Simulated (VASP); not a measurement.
# B16N17 (a cell with a defect) in VASP: relaxation of the atoms with PBE+D3(BJ)

Aim: the relaxation of the atoms of B16N17 (a cell with a defect) with PBE+D3(BJ).

Program: VASP 6.6.1. These are calculated values, not measurements. Logs are shortened: lines on timing, memory, paths and dates and some standing lists are left out, and cuts for length are marked.

## (1) The cell of the first run

The cell holds a defect, 33 atoms: a = 6.660 Å, b = 6.660 Å, c = 6.660 Å, α = 97.63°, β = 97.63°, γ = 97.63°.

## (2) Relaxation of the atoms, PBE+D3(BJ) (with an interstitial atom)

INCAR reads:

```
PREC     = Accurate       # precision mode
ENCUT    = 520            # plane-wave cutoff, eV
EDIFF    = 1E-7           # SCF threshold, eV
ISMEAR   = 0              # smearing method
SIGMA    = 0.01           # smearing width, eV
LREAL    = Auto         
LASPH    = T              # aspherical terms in the spheres
NELM     = 100            # most SCF steps
ALGO     = Normal         # electronic algorithm
ISIF     = 2              # what is computed and relaxed
LWAVE    = F              # write WAVECAR
LCHARG   = F              # write CHGCAR
GGA      = PE             # functional
IVDW     = 12             # dispersion correction
IBRION   = 2              # ionic algorithm
NSW      = 65             # ionic steps
EDIFFG   = -0.025         # ionic threshold
NELECT   = 134.0        
KPAR     = 2
```

KPOINTS reads:

```
Automatic mesh
0
Gamma
  2 2 2
  0.5 0.5 0.5
```

POSCAR reads:

```
B16N17
1.0
   -5.0122276274      2.8938109699      3.2948837584
    0.0000000000     -5.7876219398      3.2948837584
    5.0122276274      2.8938109699      3.2948837584
B N
16 17
Direct
    0.2515940258      0.7504107535      1.0007909998
    0.5016864808      0.5031471824      1.0015670165
    0.7521742159      0.2506339951      1.0014376696
    1.0004010608      0.7504495126      0.2520537883
    1.0016189884      1.0004444207      1.0020332858
    0.2606755529      0.5113234048      0.2592007933
    0.4908637889      0.2284400705      0.2321079593
    0.7736460403      0.7686968478      0.5229691531
    0.7528908824      0.9996273850      0.2518653612
    1.0012031222      0.5031853003      0.5021698438
    0.2317173903      0.2284865690      0.4913170579
    0.5150773018      0.7637750276      0.7741436096
    0.5059188831      1.0033176178      0.5063581800
    0.7621269893      0.5158631737      0.7657286429
    1.0010223630      0.2506427852      0.7526112945
    0.2514293647      0.9996129761      0.7533021088
    0.5799690795      0.0760008956      0.3293502006
    0.8393690223      0.8392143716      0.3409248509
    0.0758936539      0.5812375379      0.3310609066
    0.3289329527      0.0760139005      0.5803997300
    0.3032553743      0.3005207143      0.3007499958
    0.6053159285      0.8613680333      0.6062565925
    0.8549153802      0.5975365108      0.6035263795
    0.0839377129      0.0830374971      0.8343474613
    0.0764691933      0.3258480547      0.5777884988
    0.3404788188      0.8391847376      0.8397704344
    0.6034898977      0.5998201956      0.8527404313
    0.8339232755      0.0830440875      0.0843596465
    0.8394617420      0.3388684380      0.8398934631
    0.0848277314      0.8348513401      0.0852513992
    0.3305513259      0.5811581840      0.0762181754
    0.5773164431      0.3257969546      0.0768378805
    0.4295724893      0.4956636567      0.4354386158
```

Potentials or basis: VASP PAW PBE potentials, release 64 (B, N).

Started as:

```sh
cat potpaw_PBE.64/B/POTCAR potpaw_PBE.64/N/POTCAR > POTCAR
mpirun -np 4 vasp_std > vasp.out
```

OUTCAR:

```text
PREC = Accurate
   ENCUT = 520
   EDIFF = 1E-7
   ISMEAR = 0
   LREAL = Auto
   LASPH = T
   NELM = 100
   ISIF = 2
   GGA = PE
   IVDW = 12
   IBRION = 2
   NSW = 65
   EDIFFG = -0.025
   NELECT = 134.0
 IVDW          = 12

 ion  position               nearest neighbor table
   1  0.252  0.750  0.001-  31 1.43  26 1.45  30 1.45
   2  0.502  0.503  0.002-  31 1.43  27 1.45  32 1.47
   3  0.752  0.251  0.001-  29 1.44  28 1.45  32 1.45
   4  0.000  0.750  0.252-  19 1.43  18 1.45  30 1.45
   5  0.002  0.000  0.002-  30 1.44  24 1.45  28 1.45
   6  0.261  0.511  0.259-  31 1.47  19 1.49  21 1.52  33 1.54
   7  0.491  0.228  0.232-  17 1.43  32 1.43  21 1.50
   8  0.774  0.769  0.523-  18 1.46  23 1.46  22 1.48
   9  0.753  1.000  0.252-  18 1.44  28 1.45  17 1.45
  10  0.001  0.503  0.502-  23 1.42  19 1.43  25 1.47
  11  0.232  0.228  0.491-  20 1.43  25 1.43  21 1.53
  12  0.515  0.764  0.774-  26 1.42  27 1.43  22 1.52
  13  0.506  0.003  0.506-  22 1.41  20 1.45  17 1.45
  14  0.762  0.516  0.766-  27 1.41  23 1.45  29 1.47
  15  0.001  0.251  0.753-  29 1.44  24 1.45  25 1.45
  16  0.251  1.000  0.753-  26 1.44  24 1.45  20 1.45
  17  0.580  0.076  0.329-   7 1.43   9 1.45  13 1.45
  18  0.839  0.839  0.341-   9 1.44   4 1.45   8 1.46
  19  0.076  0.581  0.331-   4 1.43  10 1.43   6 1.49
  20  0.329  0.076  0.580-  11 1.43  16 1.45  13 1.45
  21  0.303  0.301  0.301-   7 1.50   6 1.52  11 1.53  33 1.55
  22  0.605  0.861  0.606-  13 1.41   8 1.48  12 1.52
  23  0.855  0.598  0.604-  10 1.42  14 1.45   8 1.46
  24  0.084  0.083  0.834-  16 1.45  15 1.45   5 1.45
  25  0.076  0.326  0.578-  11 1.43  15 1.45  10 1.47
  26  0.340  0.839  0.840-  12 1.42  16 1.44   1 1.45
  27  0.603  0.600  0.853-  14 1.41  12 1.43   2 1.45
  28  0.834  0.083  0.084-   9 1.45   3 1.45   5 1.45
  29  0.839  0.339  0.840-   3 1.44  15 1.44  14 1.47
  30  0.085  0.835  0.085-   5 1.44   4 1.45   1 1.45
  31  0.331  0.581  0.076-   1 1.43   2 1.43   6 1.47
  32  0.577  0.326  0.077-   7 1.43   3 1.45   2 1.47
  33  0.430  0.496  0.435-   6 1.54  21 1.55

  LATTYP: Found a trigonal (rhomboedric) cell.
 ALAT       =     6.6597917910
 COS(alpha) =    -0.1328444051

  Lattice vectors:

 A1 = (  -5.0122276274,   2.8938109699,   3.2948837584)
 A2 = (   0.0000000000,  -5.7876219398,   3.2948837584)
 A3 = (   5.0122276274,   2.8938109699,   3.2948837584)

Analysis of symmetry for initial positions (statically):
=====================================================================
 Subroutine PRICEL returns:
 Original cell was already a primitive cell.

 Routine SETGRP: Setting up the symmetry group for a
 trigonal (rhombohedral) supercell.

 Subroutine GETGRP returns: Found  1 space group operations
 (whereof  1 operations were pure point group operations)
 out of a pool of 12 trial point group operations.

The static configuration has the point symmetry C_1 .

Analysis of symmetry for dynamics (positions and initial velocities):
=====================================================================
 Subroutine PRICEL returns:
 Original cell was already a primitive cell.

 Routine SETGRP: Setting up the symmetry group for a
 trigonal (rhombohedral) supercell.

 Subroutine GETGRP returns: Found  1 space group operations
 (whereof  1 operations were pure point group operations)
 out of a pool of 12 trial point group operations.

The dynamic configuration has the point symmetry C_1 .

 Subroutine INISYM returns: Found  1 space group operations
 (whereof  1 operations are pure point group operations),
 and found     1 'primitive' translations

----------------------------------------------------------------------------------------

                                     Primitive cell

  volume of cell :     286.7426

  direct lattice vectors                    reciprocal lattice vectors
    -5.012227627  2.893810970  3.294883758    -0.099756044  0.057594179  0.101166948
     0.000000000 -5.787621940  3.294883758     0.000000000 -0.115188358  0.101166948
     5.012227627  2.893810970  3.294883758     0.099756044  0.057594179  0.101166948

  length of vectors
     6.659791791  6.659791791  6.659791791     0.153307238  0.153307238  0.153307238

  position of ions in fractional coordinates (direct lattice)
     0.251594026  0.750410753  0.000791000
     0.501686481  0.503147182  0.001567016
     0.752174216  0.250633995  0.001437670
     0.000401061  0.750449513  0.252053788
     0.001618988  0.000444421  0.002033286
     0.260675553  0.511323405  0.259200793
[... 25 lines left out ...]
     0.577316443  0.325796955  0.076837881
     0.429572489  0.495663657  0.435438616

  ion indices of the primitive-cell ions
   primitive index   ion index
                 1           1
                 2           2
                 3           3
                 4           4
                 5           5
                 6           6
[... 25 lines left out ...]
                32          32
                33          33

----------------------------------------------------------------------------------------

 KPOINTS: Automatic mesh

Automatic generation of k-mesh.
 Grid dimensions read from file:
 generate k-points for:    2    2    2

 Generating k-lattice:

  Cartesian coordinates                     Fractional coordinates (reciprocal lattice)
    -0.049878022  0.028797089  0.050583474     0.500000000  0.000000000  0.000000000
     0.000000000 -0.057594179  0.050583474     0.000000000  0.500000000  0.000000000
     0.049878022  0.028797089  0.050583474     0.000000000  0.000000000  0.500000000

  Length of vectors
     0.076653619  0.076653619  0.076653619

  Shift w.r.t. Gamma in fractional coordinates (k-lattice)
     0.500000000  0.500000000  0.500000000

 Subroutine IBZKPT returns following result:
 ===========================================

 Found      4 irreducible k-points:

 Following reciprocal coordinates:
            Coordinates               Weight
  0.250000  0.250000  0.250000      2.000000
 -0.250000  0.250000  0.250000      2.000000
  0.250000 -0.250000  0.250000      2.000000
  0.250000  0.250000 -0.250000      2.000000
   k-points           NKPTS =      4   k-points in BZ     NKDIM =      4   number of bands    NBANDS=     84
   number of dos      NEDOS =    301   number of ions     NIONS =     33
   total plane-waves  NPLWV = 125000
   dimension x,y,z NGX =    50 NGY =   50 NGZ =   50
   dimension x,y,z NGXF=   100 NGYF=  100 NGZF=  100
   ions per type =              16  17
   NGX,Y,Z   is equivalent  to a cutoff of  12.48, 12.48, 12.48 a.u.
   NGXF,Y,Z  is equivalent  to a cutoff of  24.96, 24.96, 24.96 a.u.
 SYSTEM =  unknown system
   PREC   = accura    normal or accurate (medium, high low for compatibility)
   ISTART =      0    job   : 0-new  1-cont  2-samecut
   ICHARG =      2    charge: 1-file 2-atom 10-const
   ISPIN  =      1    spin polarized calculation?
   LNONCOLLINEAR =      F non collinear calculations
   LSORBIT =      F    spin-orbit coupling
   LASPH  =      T    aspherical Exc in radial PAW
   ENCUT  =  520.0 eV  38.22 Ry    6.18 a.u.  12.38 12.38 12.38*2*pi/ulx,y,z
   NELM   =    100;   NELMIN=  2; NELMDL= -5     # of ELM steps
   EDIFF  = 0.1E-06   stopping-criterion for ELM
   LREAL  =      T    real-space projection
   EDIFFG = -.3E-01   stopping-criterion for IOM
   NSW    =     65    number of steps for IOM
   IBRION =      2    ionic relax: 0-MD 1-quasi-New 2-CG
   NFREE  =      1    steps in history (QN), initial steepest desc. (CG)
   ISIF   =      2    stress and relaxation
   ISYM   =      2    0-nonsym 1-usesym 2-fastsym
   POTIM  = 0.5000    time-step for ionic-motion
   TEBEG  =    0.0;   TEEND  =   0.0 temperature during run
   PSTRESS=    0.0 pullay stress
   NELECT =     134.0000    total number of electrons
   NUPDOWN=      -1.0000    fix difference up-down
   EMIN   =  10.00;   EMAX   =-10.00  energy-range for DOS
   EFERMI =   0.00;   METHOD = LEGACY
   ISMEAR =     0;   SIGMA  =   0.01  broadening in eV -4-tet -1-fermi 0-gaus
   EFERMI_NEDOS =   21; number of points for ismear=-14 and -15
   IALGO  =     38    algorithm
   IMIX   =      4    mixing-type and parameters
     AMIX     =   0.40;   BMIX     =  1.00
     AMIX_MAG =   1.60;   BMIX_MAG =  1.00
  volume/ion in A,a.u.               =       8.69        58.64
  Fermi-wavevector in a.u.,A,eV,Ry     =   1.270415  2.400737 21.959186  1.613955
  Thomas-Fermi vector in A             =   2.403404
   LORBIT       =      0    0 simple, 1 ext, 2 COOP (PROOUT), +10 PAW based schemes
   GGA     = PE    functional components
   LHFCALC =     F    Hartree Fock is set to
   AEXX    =    0.0000 exact exchange contribution
   IVDW    =    12    specifies the selected vdW correction
   LEPSILON=     F    determine dielectric tensor
   LRPA    =     F    only Hartree local field effects (RPA)
 conjugate gradient relaxation of ions
 non-spin polarized calculation
 Gauss-broadening in eV      SIGMA  =   0.01
  energy-cutoff  :      520.00
  volume of cell :      286.74
 maximum number of plane-waves:      7728
 NGX is ok and might be reduce to    50

--------------------------------------- Ionic step        1  -------------------------------------------

 number of electron     134.0000004 magnetization

 Free energy of the ion-electron system (eV)
  ---------------------------------------------------
  ext. energy  EPLUGINS =         0.00000000
  ---------------------------------------------------
  free energy    TOTEN  =      -279.68704971 eV

  energy without entropy =     -279.68704971  energy(sigma->0) =     -279.68704971

------------------------ aborting loop because EDIFF is reached ----------------------------------------

 Edisp (eV)   -4.82324

 E8    (eV) :    -1.4103
[... 198 lines left out ...]
  FREE ENERGIE OF THE ION-ELECTRON SYSTEM (eV)
  ---------------------------------------------------
  free  energy   TOTEN  =      -284.9571992311 eV

  energy  without entropy=     -284.9571992311  energy(sigma->0) =     -284.95719923

[... ionic steps 4 to 35 ...]

--------------------------------------- Ionic step       36  -------------------------------------------

 number of electron     133.9999983 magnetization

------------------------ aborting loop because EDIFF is reached ----------------------------------------
[... 137 lines left out ...]
--------------------------------------- Ionic step       38  -------------------------------------------

 number of electron     133.9999981 magnetization

 Free energy of the ion-electron system (eV)
  ---------------------------------------------------
  ext. energy  EPLUGINS =         0.00000000
  ---------------------------------------------------
  free energy    TOTEN  =      -281.45060138 eV

  energy without entropy =     -281.45060138  energy(sigma->0) =     -281.45060138

 E-fermi :   3.0228     XC(G=0): -10.3793

 val. band max:        2.9728037069   @ k =   0.2500   0.2500   0.2500
 cond. band min:       6.8497584188   @ k =   0.2500   0.2500   0.2500
 fundamental gap:      3.8769547118
 Fermi energy:         3.0227907326

 k-point     1 :       0.2500    0.2500    0.2500
  band No.  band energies     occupation
      1     -17.1929      2.00000
      2     -14.9236      2.00000
      3     -14.0116      2.00000
      4     -14.0105      2.00000
      5     -13.9693      2.00000
      6     -13.7448      2.00000
[... 71 lines left out ...]
     78      10.2764      0.00000
     79      10.2800      0.00000

 k-point     2 :      -0.2500    0.2500    0.2500
  band No.  band energies     occupation
      1     -17.1923      2.00000
      2     -14.8336      2.00000
      3     -14.5052      2.00000
      4     -14.1642      2.00000
      5     -13.7876      2.00000
      6     -13.1950      2.00000
[... 71 lines left out ...]
     78      10.0182      0.00000
     79      10.1394      0.00000

 k-point     3 :       0.2500   -0.2500    0.2500
  band No.  band energies     occupation
      1     -17.1923      2.00000
      2     -14.8336      2.00000
      3     -14.5053      2.00000
      4     -14.1645      2.00000
      5     -13.7868      2.00000
      6     -13.1953      2.00000
[... 71 lines left out ...]
     78      10.0184      0.00000
     79      10.1377      0.00000

 k-point     4 :       0.2500    0.2500   -0.2500
  band No.  band energies     occupation
      1     -17.1923      2.00000
      2     -14.8333      2.00000
      3     -14.5060      2.00000
      4     -14.1638      2.00000
      5     -13.7875      2.00000
      6     -13.1948      2.00000
[... 71 lines left out ...]
     78      10.0184      0.00000
     79      10.1388      0.00000
 [bands above 79 left out]

------------------------ aborting loop because EDIFF is reached ----------------------------------------

 Edisp (eV)   -4.76728

 E8    (eV) :    -1.3936
[... 56 lines left out ...]
  FREE ENERGIE OF THE ION-ELECTRON SYSTEM (eV)
  ---------------------------------------------------
  free  energy   TOTEN  =      -286.2178766963 eV

  energy  without entropy=     -286.2178766963  energy(sigma->0) =     -286.21787670

 reached required accuracy - stopping structural energy minimisation
```

Run time: 24 min. Hardware: 4 MPI ranks of Intel Xeon Platinum 8259CL at 2.50GHz (Skylake/Cascade Lake), shared host; peak memory 0.32 GiB.

What came out:

- Free energy: -286.2179 eV
- Energy gained by relaxing: 51.7 meV/atom
- Ionic steps: 38
- Largest force after relaxing: 0.023 eV/Å
- Dispersion energy per atom: -0.144 eV

Forces in eV/Å, atoms in the order of the input:
```
B   -0.007 -0.015 -0.011
B    0.001 -0.001  0.009
B   -0.012  0.008  0.003
B    0.000 -0.007 -0.010
B   -0.004 -0.004 -0.006
B   -0.002 -0.006  0.007
B    0.002 -0.011 -0.001
B    0.014 -0.005 -0.004
B   -0.005  0.002  0.004
B   -0.002  0.016  0.012
B    0.003 -0.007  0.001
B    0.004 -0.011  0.000
B    0.011  0.004  0.006
B    0.001  0.010 -0.002
B    0.006 -0.005 -0.002
B   -0.004  0.009 -0.001
N   -0.002  0.007  0.002
N   -0.006 -0.004 -0.016
N   -0.014  0.007  0.003
N   -0.016  0.008  0.002
N    0.007 -0.007  0.014
N   -0.007  0.000 -0.020
N   -0.012 -0.002  0.002
N    0.011 -0.012  0.003
N   -0.002 -0.005  0.007
N    0.007  0.006 -0.018
N    0.008  0.003 -0.003
N    0.004 -0.016 -0.001
N    0.007  0.004  0.002
N    0.004  0.012 -0.004
N    0.006  0.021  0.005
N    0.004 -0.001  0.009
N   -0.005  0.002  0.007
```

Step by step:
```
step  energy change (eV)  largest force (eV/Å)  pressure (GPa)
   1              0.0000                2.8778            6.06
   2              1.2703                7.4768            7.84
   3             -0.4469                1.5539            5.87
   4             -0.5295                1.3139            5.40
   5             -0.5859                0.9991            5.54
   6             -0.6565                1.2023            5.05
   7             -0.6632                1.1074            5.16
   8             -0.7731                1.3606            4.76
   9             -0.9062                2.4957            3.66
  10             -0.9296                2.5171            3.60
  11             -0.9939                2.5560            3.45
  12             -1.0800                2.5152            3.23
  13             -0.8979                2.7337            3.27
  14             -1.0891                2.4835            3.19
  15             -1.1611                2.3164            3.20
  16             -1.3177                1.7985            3.29
  17             -1.3599                1.2967            3.73
  18             -1.3869                1.1669            3.52
  19             -1.4347                0.9407            3.61
  20             -1.5154                1.1334            3.92
  21             -1.5211                1.3637            4.04
  22             -1.5762                1.1176            4.01
  23             -1.6263                0.6123            3.97
  24             -1.6615                0.4012            3.88
  25             -1.6676                0.5299            3.83
  26             -1.6854                0.3609            3.86
  27             -1.6958                0.2483            3.90
  28             -1.7020                0.1213            3.92
  29             -1.7021                0.1124            3.92
  30             -1.7045                0.0823            3.93
  31             -1.7047                0.0887            3.93
  32             -1.7060                0.0661            3.93
  33             -1.7060                0.0676            3.93
  34             -1.7067                0.0475            3.93
  35             -1.7068                0.0473            3.93
  36             -1.7073                0.0313            3.93
  37             -1.7073                0.0407            3.93
  38             -1.7076                0.0228            3.93
```

Final structure:
```
B N
1.0
    -5.01223    2.89381    3.29488
     0.00000   -5.78762    3.29488
     5.01223    2.89381    3.29488
B N
16 17
Direct
  0.25381 0.75216 0.00469
  0.50835 0.50912 0.00829
  0.75067 0.25388 0.00399
  0.00392 0.75209 0.25444
  0.99842 0.99916 0.99912
  0.25768 0.49553 0.25840
  0.49486 0.25853 0.25846
  0.76289 0.76364 0.51358
  0.75123 0.00462 0.25438
  0.00744 0.50905 0.50895
  0.25773 0.25851 0.49549
  0.51297 0.76366 0.76359
  0.50891 0.00900 0.50960
  0.76224 0.51303 0.76292
  0.00333 0.25383 0.75135
  0.25373 0.00469 0.75199
  0.58766 0.08841 0.33989
  0.83954 0.84032 0.34051
  0.08724 0.58815 0.33962
  0.33917 0.08843 0.58839
  0.25586 0.25642 0.25645
  0.59875 0.84902 0.59944
  0.84744 0.59877 0.59873
  0.08044 0.08110 0.83038
  0.08703 0.33941 0.58779
  0.33994 0.84044 0.84032
  0.59812 0.59885 0.84825
  0.82973 0.08113 0.08114
  0.83854 0.33954 0.83918
  0.08082 0.83089 0.08149
  0.33894 0.58823 0.08802
  0.58717 0.33947 0.08779
  0.41716 0.41813 0.41793
```

Levels at points of the mesh, in eV from the Fermi level:
```csv
k point,band 64,band 65,band 66,band 67,band 68,band 69,band 70,band 71
"(0.25, 0.25, 0.25)",-1.47,-1.39,-0.05,-0.05,3.83,4.68,4.68,4.96
```

Caveat: the cell carries a net charge on a neutralising background, which shifts energy and pressure; the cell differs from its parent crystal (with an interstitial atom); the cell is charged against a uniform background, so pressure and absolute levels hang on convention.
